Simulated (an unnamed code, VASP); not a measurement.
**Ga3AsN2: VASP beside the unnamed code**

Contents of INCAR:

```
PREC = Accurate
ENCUT = 600
EDIFF = 1E-6
ISMEAR = 0
SIGMA = 0.1
LREAL = F
LASPH = T
NELM = 60
ALGO = Normal
ISIF = 3
LWAVE = F
LCHARG = F
GGA = PE
IBRION = 2
NSW = 90
EDIFFG = -0.04
```

KPOINTS

```
Automatic mesh
0
Gamma
  6 6 2
```

POSCAR

```
Ga3AsN2
1.0
    3.6134746900      0.0000000000      0.0000000000
   -1.8067373500      3.1293608800      0.0000000000
    0.0000000000      0.0000000000      8.8511692000
Ga As N
3 1 2
Direct
    0.0000000000      0.0000000000      0.0000000000
    0.6666666700      0.3333333300      0.6666666700
    0.3333333300      0.6666666700      0.3333333300
    0.6666666700      0.3333333300      0.4166666700
    0.0000000000      0.0000000000      0.7500000000
    0.3333333300      0.6666666700      0.0833333300
```

Input for the unnamed code:

```yaml
crystal:
  lattice:
    - [3.61347469, 0.0, 0.0]
    - [-1.80673735, 3.12936088, 0.0]
    - [0.0, 0.0, 8.8511692]
  atoms:
    - { symbol: Ga, position: [0.0, 0.0, 0.0] }
    - { symbol: Ga, position: [0.66666667, 0.33333333, 0.66666667] }
    - { symbol: Ga, position: [0.33333333, 0.66666667, 0.33333333] }
    - { symbol: As, position: [0.66666667, 0.33333333, 0.41666667] }
    - { symbol: "N", position: [0.0, 0.0, 0.75] }
    - { symbol: "N", position: [0.33333333, 0.66666667, 0.08333333] }
basis:
  ecutwfc: 420
kpoints:
  mp_grid: { grid: [6, 6, 2] }
hamiltonian:
  xc: pbe
scf:
  occupations: { method: gaussian, width: 0.1 }
  lower_state_search: "off"
output:
  forces: true
  stress: true
  eigenvalues: true
relax:
  adjacent_minimum: "off"
  f_tol: 0.04
  max_steps: 70
  cell: { stress_tol: 0.4 }
```

Alike in both runs: task relaxation of cell and atoms; functional PBE; k mesh 6 × 6 × 2; occupations gaussian, width 0.1 eV; no spin polarisation.

|  | VASP | unnamed code |
| --- | --- | --- |
| version | VASP 6.6.1 | unnamed code |
| potentials or method | VASP PAW PBE potentials, release 64 (Ga_d, As, N) | scalar-relativistic, plane waves, PAW |
| plane-wave cutoff (eV) | 600 | 420 |
| valence electrons in the cell | 54 | 64 |

```csv
,VASP,unnamed code,unnamed code less VASP
"gap on the k mesh at the Fermi level, each at its own relaxed structure (eV)",none,none,-
relaxed volume (Å³/atom),15.30,15.30,+0.001
relaxed length of the cell vector where the two differ most in proportion (Å),3.461,3.461,+0.0003
```

A gap of «none» marks a metal or a gap that the smearing closes. VASP's potentials hold 54 valence electrons a cell and the unnamed code's 64, so a difference there can come from the potentials and not from the codes.

Run times:

- unnamed code: 94 s of wall time on 1 thread of an Intel Xeon at 2.5 GHz (Skylake/Cascade Lake), started by `dft run input.yaml --threads 1 --pin off --max-ram 2560MiB --backend cpu --events-out ev --progress --plain --runs-dir out`.

Each time is that of a single run on a host shared with other jobs, which can slow it. The unnamed code's time covers its whole relaxation, of 8 steps. The unnamed code was a development build. These times show the scale of the cost.
